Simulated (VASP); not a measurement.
# TiO2 (I4_1/amd) in VASP: further runs

Runs on TiO2. Level: PBE+D3(BJ). Tasks: single point.

All numbers are computed with VASP 6.6.1; they aren't measurements. Logs are shortened: lines on timing, memory, paths and dates and some standing lists are left out, and cuts for length are marked.

### Step 1. The cell of the first run

The structure is tetragonal, space group I4_1/amd (No. 141). Conventional cell: a = 3.750 Å, b = 3.750 Å, c = 8.886 Å, α = 90.00°, β = 90.00°, γ = 90.00°. Within 2.5 Å of Ti (site symmetry -4m2) lie 6 O at 1.90 to 1.94 Å. Within 2.6 Å of O (site symmetry 2mm) lie 3 Ti at 1.90 to 1.94 Å and 2 O at 2.50 Å.

### Step 2. Single point, PBE+D3(BJ) (10.41 Å³/atom)

INCAR reads:

```
SYSTEM = TiO2
PREC = Accurate
ENCUT = 600
EDIFF = 1E-6
ISMEAR = 0
SIGMA = 0.02
LREAL = .FALSE.
LASPH = .TRUE.
NELM = 120
ALGO = Normal
ISIF = 2
LWAVE = .FALSE.
LCHARG = .FALSE.
GGA = PE
IVDW = 12
NBANDS = 33
GGA_COMPAT = .FALSE.
```

KPOINTS reads:

```
regular mesh
0
G
  10 10 10
  0 0 0
```

POSCAR reads:

```
TiO2
1.0
   -1.8748471730      1.8748471730      4.4429738074
    1.8748471730     -1.8748471730      4.4429738074
    1.8748471730      1.8748471730     -4.4429738074
Ti O
2 4
Direct
    0.0000000000      0.0000000000      0.0000000000
    0.7500000000      0.2500000000      0.5000000000
    0.2184169806      0.2184169806      0.0000000000
    0.9684169806      0.4684169806      0.5000000000
    0.5315830194      0.0315830194      0.5000000000
    0.7815830194      0.7815830194      0.0000000000
```

Potentials or basis: VASP PAW PBE potentials, release 64 (Ti_sv, O).

On the command line:

```sh
$ cat potpaw_PBE.64/Ti_sv/POTCAR potpaw_PBE.64/O/POTCAR > POTCAR
$ mpirun -np 1 vasp_std > vasp.out
```

OUTCAR:

```text
SYSTEM = TiO2
   PREC = Accurate
   ENCUT = 600
   EDIFF = 1E-6
   ISMEAR = 0
   LREAL = .FALSE.
   LASPH = .TRUE.
   NELM = 120
   ISIF = 2
   GGA = PE
   IVDW = 12
 IVDW          = 12

 ion  position               nearest neighbor table
   1  0.000  0.000  0.000-   5 1.90   4 1.90   5 1.90   4 1.90   3 1.94   6 1.94   2 2.91   2 2.91
                             2 2.91   2 2.91
   2  0.750  0.250  0.500-   6 1.90   3 1.90   6 1.90   3 1.90   4 1.94   5 1.94   1 2.91   1 2.91
                             1 2.91   1 2.91
   3  0.218  0.218  0.000-   2 1.90   2 1.90   1 1.94
   4  0.968  0.468  0.500-   1 1.90   1 1.90   2 1.94
   5  0.532  0.032  0.500-   1 1.90   1 1.90   2 1.94
   6  0.782  0.782  0.000-   2 1.90   2 1.90   1 1.94

  LATTYP: Found a body centered tetragonal cell.
 ALAT       =     3.7496943460
 C/A-ratio  =     2.3697791859

  Lattice vectors:

 A1 = (  -1.8748471730,   1.8748471730,   4.4429738074)
 A2 = (   1.8748471730,  -1.8748471730,   4.4429738074)
 A3 = (   1.8748471730,   1.8748471730,  -4.4429738074)

Analysis of symmetry for initial positions (statically):
=====================================================================
 Subroutine PRICEL returns:
 Original cell was already a primitive cell.

 Routine SETGRP: Setting up the symmetry group for a
 body centered tetragonal supercell.

 Subroutine GETGRP returns: Found 16 space group operations
 (whereof  8 operations were pure point group operations)
 out of a pool of 16 trial point group operations.

The static configuration has the point symmetry D_2d.
 The point group associated with its full space group is D_4h.

Analysis of symmetry for dynamics (positions and initial velocities):
=====================================================================
 Subroutine PRICEL returns:
 Original cell was already a primitive cell.

 Routine SETGRP: Setting up the symmetry group for a
 body centered tetragonal supercell.

 Subroutine GETGRP returns: Found 16 space group operations
 (whereof  8 operations were pure point group operations)
 out of a pool of 16 trial point group operations.

The dynamic configuration has the point symmetry D_2d.
 The point group associated with its full space group is D_4h.

 Subroutine INISYM returns: Found 16 space group operations
 (whereof  8 operations are pure point group operations),
 and found     1 'primitive' translations

----------------------------------------------------------------------------------------

                                     Primitive cell

  volume of cell :      62.4691

  direct lattice vectors                    reciprocal lattice vectors
    -1.874847173  1.874847173  4.442973807     0.000000000  0.266688404  0.112537238
     1.874847173 -1.874847173  4.442973807     0.266688404  0.000000000  0.112537238
     1.874847173  1.874847173 -4.442973807     0.266688404  0.266688404  0.000000000

  length of vectors
     5.173984934  5.173984934  5.173984934     0.289460420  0.289460420  0.377154358

  position of ions in fractional coordinates (direct lattice)
     0.000000000  0.000000000  0.000000000
     0.750000000  0.250000000  0.500000000
     0.218416981  0.218416981  0.000000000
     0.968416981  0.468416981  0.500000000
     0.531583019  0.031583019  0.500000000
     0.781583019  0.781583019  0.000000000

  ion indices of the primitive-cell ions
   primitive index   ion index
                 1           1
                 2           2
                 3           3
                 4           4
                 5           5
                 6           6

----------------------------------------------------------------------------------------

 KPOINTS: regular mesh

Automatic generation of k-mesh.
 Grid dimensions read from file:
 generate k-points for:   10   10   10

 Generating k-lattice:

  Cartesian coordinates                     Fractional coordinates (reciprocal lattice)
     0.000000000  0.026668840  0.011253724     0.100000000  0.000000000 -0.000000000
     0.026668840  0.000000000  0.011253724     0.000000000  0.100000000 -0.000000000
     0.026668840  0.026668840  0.000000000     0.000000000  0.000000000  0.100000000

  Length of vectors
     0.028946042  0.028946042  0.037715436

  Shift w.r.t. Gamma in fractional coordinates (k-lattice)
     0.000000000  0.000000000  0.000000000

 Subroutine IBZKPT returns following result:
 ===========================================

 Found    102 irreducible k-points:

 Following reciprocal coordinates:
            Coordinates               Weight
  0.000000  0.000000  0.000000      1.000000
  0.100000  0.000000  0.000000      8.000000
  0.200000  0.000000  0.000000      8.000000
  0.300000 -0.000000  0.000000      8.000000
  0.400000  0.000000 -0.000000      8.000000
  0.500000  0.000000 -0.000000      4.000000
[... 16 lines left out ...]
  0.300000  0.300000  0.000000      8.000000
  0.400000  0.300000  0.000000     16.000000
 [... further k-points ...]
[... 55 lines left out ...]
   NGX = 21   NGY = 21   NGZ = 21

 number of electron      48.0000003 magnetization

 Free energy of the ion-electron system (eV)
  ---------------------------------------------------
  ext. energy  EPLUGINS =         0.00000000
  ---------------------------------------------------
  free energy    TOTEN  =       -53.34689943 eV

  energy without entropy =      -53.34689943  energy(sigma->0) =      -53.34689943

 E-fermi :   4.4388     XC(G=0): -11.2419

 val. band max:        4.3587774925   @ k =   0.5000   0.5000  -0.0000
 cond. band min:       6.2616900762   @ k =   0.0000   0.0000   0.0000
 fundamental gap:      1.9029125838
 Fermi energy:         4.4387743099

 k-point     1 :       0.0000    0.0000    0.0000
  band No.  band energies     occupation
      1     -51.9748      2.00000
      2     -51.8726      2.00000
      3     -28.5485      2.00000
      4     -28.2536      2.00000
      5     -28.2536      2.00000
      6     -28.1373      2.00000
[... 25 lines left out ...]
     32       9.7791      0.00000
     33      10.5371      0.00000

 k-point     2 :       0.1000    0.0000    0.0000
  band No.  band energies     occupation
      1     -51.9727      2.00000
      2     -51.8742      2.00000
      3     -28.5460      2.00000
      4     -28.2714      2.00000
      5     -28.2553      2.00000
      6     -28.1430      2.00000
[... 25 lines left out ...]
     32      10.0134      0.00000
     33      10.4466      0.00000

 k-point     3 :       0.2000    0.0000    0.0000
  band No.  band energies     occupation
      1     -51.9668      2.00000
      2     -51.8788      2.00000
      3     -28.5401      2.00000
      4     -28.3157      2.00000
      5     -28.2593      2.00000
      6     -28.1557      2.00000
[... 25 lines left out ...]
     32      10.1787      0.00000
     33      10.8924      0.00000

 k-point     4 :       0.3000   -0.0000    0.0000
  band No.  band energies     occupation
      1     -51.9584      2.00000
      2     -51.8855      2.00000
      3     -28.5338      2.00000
      4     -28.3682      2.00000
      5     -28.2639      2.00000
      6     -28.1657      2.00000
[... 25 lines left out ...]
     32      10.3108      0.00000
     33      11.3060      0.00000

 k-point     5 :       0.4000    0.0000   -0.0000
  band No.  band energies     occupation
      1     -51.9502      2.00000
      2     -51.8924      2.00000
      3     -28.5290      2.00000
      4     -28.4109      2.00000
      5     -28.2672      2.00000
      6     -28.1678      2.00000
[... 604 lines left out ...]
 k-point    22 :      -0.2000    0.2000    0.0000
  band No.  band energies     occupation
      1     -51.9632      2.00000
      2     -51.8805      2.00000
      3     -28.5521      2.00000
      4     -28.3430      2.00000
      5     -28.2780      2.00000
      6     -28.1875      2.00000
[... 25 lines left out ...]
     32      11.0832      0.00000
     33      11.1143      0.00000

 k-point    23 :       0.3000    0.3000    0.0000
  band No.  band energies     occupation
      1     -51.9379      2.00000
      2     -51.9026      2.00000
      3     -28.5076      2.00000
      4     -28.4448      2.00000
      5     -28.3051      2.00000
      6     -28.2285      2.00000
[... 25 lines left out ...]
     32      11.4117      0.00000
     33      12.1428      0.00000

 k-point    24 :       0.4000    0.3000    0.0000
  band No.  band energies     occupation
      1     -51.9317      2.00000
      2     -51.9074      2.00000
      3     -28.5164      2.00000
      4     -28.4714      2.00000
      5     -28.3053      2.00000
      6     -28.2507      2.00000
[... 25 lines left out ...]
     32      11.4338      0.00000
     33      12.4448      0.00000

 [... further k-points ...]

------------------------ aborting loop because EDIFF is reached ----------------------------------------

 Edisp (eV)   -1.49011

 E8    (eV) :    -0.5943

  FORCE on cell =-STRESS in cart. coord.  units (eV):
  Direction    XX          YY          ZZ          XY          YZ          ZX
  --------------------------------------------------------------------------------------
  -------------------------------------------------------------------------------------
  Total       7.23566     7.23566     7.26962     0.00000     0.00000     0.00000
  in kB     185.57650   185.57650   186.44767     0.00000     0.00000     0.00000
  external pressure =      185.87 kB  Pullay stress =        0.00 kB

 VOLUME and BASIS-vectors are now :
 -----------------------------------------------------------------------------
  energy-cutoff  :      600.00
  volume of cell :       62.47
      direct lattice vectors                 reciprocal lattice vectors
    -1.874847173  1.874847173  4.442973807     0.000000000  0.266688404  0.112537238
     1.874847173 -1.874847173  4.442973807     0.266688404  0.000000000  0.112537238
     1.874847173  1.874847173 -4.442973807     0.266688404  0.266688404  0.000000000

 POSITION                                       TOTAL-FORCE (eV/Angst)
 -----------------------------------------------------------------------------------
      0.00000      0.00000      0.00000         0.000000      0.000000      0.000000
      0.00000      1.87485      2.22149         0.000000      0.000000      0.000000
      0.00000      0.00000      1.94084        -0.000000      0.000000      0.032006
      0.00000      1.87485      4.16233         0.000000     -0.000000      0.032006
      0.00000      1.87485      0.28065         0.000000     -0.000000     -0.032006
      0.00000      0.00000      6.94511        -0.000000      0.000000     -0.032006
 -----------------------------------------------------------------------------------
    total drift:                               -0.000000     -0.000000      0.000000

  FREE ENERGIE OF THE ION-ELECTRON SYSTEM (eV)
  ---------------------------------------------------
  free  energy   TOTEN  =       -54.8370078726 eV

  energy  without entropy=      -54.8370078726  energy(sigma->0) =      -54.83700787
```

It took 14 min on 1 thread of Oxide Virtual Turin-like, shared host; peak memory 0.36 GiB.

What came out:

```yaml
Free_energy: -54.8370 eV
Pressure: 18.6 GPa
Largest_force: 0.032 eV/Å
Band_gap_on_the_k_mesh: 1.90 eV (least direct gap 2.47 eV)
Dispersion_energy_per_atom: -0.248 eV
```

Forces in eV/Å, atoms in the order of the input:
```
Ti   0.000  0.000  0.000
Ti   0.000  0.000  0.000
O    0.000  0.000  0.032
O    0.000  0.000  0.032
O    0.000  0.000 -0.032
O    0.000  0.000 -0.032
```

Stress tensor (GPa, compression positive):
```
18.56  0.00  0.00
 0.00 18.56  0.00
 0.00  0.00 18.64
```

Caveat: the cell stands under pressure. A k mesh can miss the band edges.

### Step 3. Single point, PBE+D3(BJ) (10.75 Å³/atom)

This run uses another cell than the first one, of 10.75 Å³/atom.

INCAR reads:

```
PREC = Accurate
ENCUT = 600
EDIFF = 1E-6
ISMEAR = 0
SIGMA = 0.02
LREAL = False
LASPH = True
NELM = 120
ALGO = Normal
ISIF = 2
LWAVE = False
LCHARG = False
GGA = PE
IVDW = 12
NBANDS = 33
GGA_COMPAT = False
```

KPOINTS reads:

```
Automatic mesh
0
Gamma
  10 10 10
```

POSCAR reads:

```
TiO2
1.0
   -1.8802315242      1.8802315242      4.5631978484
    1.8802315242     -1.8802315242      4.5631978484
    1.8802315242      1.8802315242     -4.5631978484
Ti O
2 4
Direct
    0.0000000000      0.0000000000      0.0000000000
    0.7500000000      0.2500000000      0.5000000000
    0.2144435528      0.2144435528      0.0000000000
    0.9644435528      0.4644435528      0.5000000000
    0.5355564472      0.0355564472      0.5000000000
    0.7855564472      0.7855564472      0.0000000000
```

Potentials or basis: VASP PAW PBE potentials, release 64 (Ti_sv, O).

On the command line:

```sh
$ cat potpaw_PBE.64/Ti_sv/POTCAR potpaw_PBE.64/O/POTCAR > POTCAR
$ mpirun -np 1 vasp_std > vasp.out
```

Wall time 16 min (1 thread of Oxide Virtual Turin-like, shared host); peak memory 0.37 GiB.

The run converged. Its results:

- Free energy: -55.0347 eV
- Pressure: 12.0 GPa
- Largest force: 0.027 eV/Å
- Band gap on the k mesh: 2.00 eV (least direct gap 2.47 eV)
- Dispersion energy per atom: -0.240 eV

Forces in eV/Å, atoms in the order of the input:
```
Ti   0.000  0.000  0.000
Ti   0.000  0.000  0.000
O    0.000  0.000  0.027
O    0.000  0.000  0.027
O    0.000  0.000 -0.027
O    0.000  0.000 -0.027
```

Levels at points of the mesh, in eV from the valence-band top:
```
           k point  band 22  band 23  band 24  band 25  band 26  band 27
(0.00, 0.00, 0.00)    -0.73    -0.64    -0.64     2.00     2.91     3.77
(0.50, 0.00, 0.00)    -1.13    -0.94    -0.68     3.27     3.42     3.69
(0.50, 0.50, 0.00)    -2.34     0.00     0.00     3.58     3.58     4.03
(0.50, 0.50, 0.50)    -1.40    -0.26    -0.26     2.43     2.43     3.83
```

Caveat: the cell stands under pressure.

### Step 4. Single point, PBE+D3(BJ) (11.10 Å³/atom)

This run uses another cell than the first one, of 11.10 Å³/atom.

INCAR reads:

```
SYSTEM = TiO2
PREC = Accurate
ENCUT = 600
EDIFF = 1E-6
ISMEAR = 0
SIGMA = 0.02
LREAL = .False.
LASPH = .True.
NELM = 120
ALGO = Normal
ISIF = 2
LWAVE = .False.
LCHARG = .False.
GGA = PE
IVDW = 12
NBANDS = 33
GGA_COMPAT = .False.
```

KPOINTS reads:

```
regular mesh
0
Gamma
  10 10 10
  0 0 0
```

POSCAR reads:

```
TiO2
1.0
   -1.8854430902      1.8854430902      4.6828363716
    1.8854430902     -1.8854430902      4.6828363716
    1.8854430902      1.8854430902     -4.6828363716
Ti O
2 4
Direct
    0.0000000000      0.0000000000      0.0000000000
    0.7500000000      0.2500000000      0.5000000000
    0.2108453937      0.2108453937      0.0000000000
    0.9608453937      0.4608453937      0.5000000000
    0.5391546063      0.0391546063      0.5000000000
    0.7891546063      0.7891546063      0.0000000000
```

On the command line:

```sh
$ cat potpaw_PBE.64/Ti_sv/POTCAR potpaw_PBE.64/O/POTCAR > POTCAR
$ mpirun -np 1 vasp_std > vasp.out
```

Wall time 21 min (1 thread of Oxide Virtual Turin-like, shared host); peak memory 0.43 GiB.

The run converged. Its results:

| Item | Value |
| --- | --- |
| Free energy | -55.1525 eV |
| Pressure | 6.1 GPa |
| Largest force | 0.025 eV/Å |
| Band gap on the k mesh | 2.07 eV (least direct gap 2.47 eV) |
| Dispersion energy per atom | -0.232 eV |

Forces in eV/Å, atoms in the order of the input:
```
Ti   0.000  0.000  0.000
Ti   0.000  0.000  0.000
O    0.000  0.000  0.025
O    0.000  0.000  0.025
O    0.000  0.000 -0.025
O    0.000  0.000 -0.025
```

Levels at points of the mesh, in eV from the valence-band top:
```
           k point  band 21  band 22  band 23  band 24  band 25  band 26  band 27  band 28
(0.00, 0.00, 0.00)    -0.76    -0.76    -0.54    -0.54     2.07     2.87     3.90     3.90
(0.50, 0.00, 0.00)    -2.02    -1.03    -0.88    -0.66     3.25     3.51     3.61     3.76
(0.50, 0.50, 0.00)    -2.19    -2.19    -0.01    -0.01     3.44     3.44     3.91     3.91
(0.50, 0.50, 0.50)    -1.32    -1.32    -0.17    -0.17     2.45     2.45     3.79     3.79
```

Caveat: the cell stands under pressure.

### Step 5. Single point, PBE+D3(BJ) (11.78 Å³/atom)

This run uses another cell than the first one, of 11.78 Å³/atom.

INCAR reads:

```
  ALGO = Normal
  EDIFF = 1E-6
  ENCUT = 600
  GGA = PE
  GGA_COMPAT = False
  ISIF = 2
  ISMEAR = 0
  IVDW = 12
  LASPH = True
  LCHARG = False
  LREAL = False
  LWAVE = False
  NBANDS = 33
  NELM = 120
  PREC = Accurate
  SIGMA = 0.02
```

KPOINTS reads:

```
k-points
0
Gamma
  10 10 10
```

POSCAR reads:

```
TiO2
1.0
   -1.9029088378      1.9029088378      4.8816356690
    1.9029088378     -1.9029088378      4.8816356690
    1.9029088378      1.9029088378     -4.8816356690
Ti O
2 4
Direct
    0.0000000000      0.0000000000      0.0000000000
    0.7500000000      0.2500000000      0.5000000000
    0.2057683297      0.2057683297      0.0000000000
    0.9557683297      0.4557683297      0.5000000000
    0.5442316703      0.0442316703      0.5000000000
    0.7942316703      0.7942316703      0.0000000000
```

On the command line:

```sh
$ cat potpaw_PBE.64/Ti_sv/POTCAR potpaw_PBE.64/O/POTCAR > POTCAR
$ mpirun -np 1 vasp_std > vasp.out
```

Wall time 20 min (1 thread of Oxide Virtual Turin-like, shared host); peak memory 0.44 GiB.

Results (log left out):

| Quantity | Value |
| --- | --- |
| Free energy | -55.1745 eV |
| Pressure | -4.5 GPa |
| Largest force | 0.016 eV/Å |
| Band gap on the k mesh | 2.11 eV (least direct gap 2.39 eV) |
| Dispersion energy per atom | -0.217 eV |

Forces on the atoms (eV/Å):
```
Ti   0.000  0.000  0.000
Ti   0.000  0.000  0.000
O    0.000  0.000  0.016
O    0.000  0.000  0.016
O    0.000  0.000 -0.016
O    0.000  0.000 -0.016
```

Stress tensor (GPa, compression positive):
```
-4.57  0.00  0.00
 0.00 -4.57  0.00
 0.00  0.00 -4.49
```

Levels at points of the mesh, in eV from the valence-band top:
```csv
k point,band 21,band 22,band 23,band 24,band 25,band 26,band 27,band 28
"(0.00, 0.00, 0.00)",-0.80,-0.78,-0.39,-0.39,2.11,2.76,3.96,3.96
"(0.50, 0.00, 0.00)",-1.84,-0.84,-0.84,-0.63,3.17,3.43,3.48,3.50
"(0.50, 0.50, 0.00)",-1.93,-1.93,-0.05,-0.05,3.17,3.17,3.64,3.64
"(0.50, 0.50, 0.50)",-1.21,-1.21,-0.08,-0.08,2.43,2.43,3.67,3.67
```

Caveat: the cell stands under tension. A k mesh can miss the band edges.

### Step 6. Overview

| cell | gap on the mesh (eV) | pressure (GPa) | largest force (eV/Å) |
| --- | --- | --- | --- |
| a = 5.174 Å, angles 137.5, 137.5, 61.7°, 6 atoms, atomic positions A | 1.90 | 18.6 | 0.03 |
| a = 5.281 Å, angles 138.3, 138.3, 60.5°, 6 atoms, atomic positions B | 2.00 | 12.0 | 0.03 |
| a = 5.389 Å, angles 139.0, 139.0, 59.3°, 6 atoms, atomic positions C | 2.07 | 6.1 | 0.02 |
| a = 5.574 Å, angles 140.1, 140.1, 57.7°, 6 atoms, atomic positions D | 2.11 | -4.5 | 0.02 |

Alike in all rows: task single point; level PBE+D3(BJ); potentials or basis VASP PAW PBE potentials, release 64 (Ti_sv, O); no spin polarisation; k mesh 10 × 10 × 10; cutoff (eV) 600; smearing gaussian 0.02 eV.

Caveats: the cell stands under pressure (at least some runs); the cell stands under tension (at least some runs).

Total energies depend on the potentials used, so only differences within one code and one set of settings carry meaning.
